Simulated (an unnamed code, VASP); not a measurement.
**TaH4: VASP beside the unnamed code**

```
Ta H
1.0
    -3.03648    3.03648    1.29517
     3.03648   -3.03648    1.29517
     3.03648    3.03648   -1.29517
Ta H
1 4
Cartesian
  0.0000 0.0000 1.2952
  4.2511 0.6073 0.0000
  2.4292 1.2146 1.2952
  0.6073 1.8219 0.0000
  -1.2146 2.4292 1.2952
```

Alike in both runs: task relaxation of cell and atoms; functional PBE; k mesh 5 × 5 × 5; occupations gaussian, width 0.15 eV; no spin polarisation.

```csv
,VASP,unnamed code
version,VASP 6.6.1,unnamed code
potentials or method,"VASP PAW PBE potentials, release 64 (Ta_pv, H), cutoff 600 eV","scalar-relativistic, plane waves, PAW"
valence electrons in the cell,15,17
```

```tsv
	VASP	unnamed code	unnamed code less VASP
gap on the k mesh at the Fermi level, each at its own relaxed structure (eV)	none	none	-
relaxed volume (Å³/atom)	5.99	5.97	-0.017
relaxed length of the cell vector where the two differ most in proportion (Å)	3.532	3.532	0.0000
```

A gap of «none» marks a metal or a gap that the smearing closes. VASP's potentials hold 15 valence electrons a cell and the unnamed code's 17, so a difference there can come from the potentials and not from the codes.

The k mesh is coarse, so the values compare programs but aren't converged. Spin-orbit coupling is off throughout. Noted on VASP's run: the volume moved by over 15 %.

How long it took:

- unnamed code: 6.6 s of wall time on 1 thread of an AMD EPYC 9R45 (Zen 5), started by `dft run input.yaml --threads 1 --pin off --max-ram 2560MiB --backend cpu --events-out ev --progress --plain --runs-dir out`.

Each run was timed once on a shared host, so it is rough. The unnamed code's time covers its whole relaxation, of 11 steps. The unnamed code was a development build. These times show the scale of the cost.
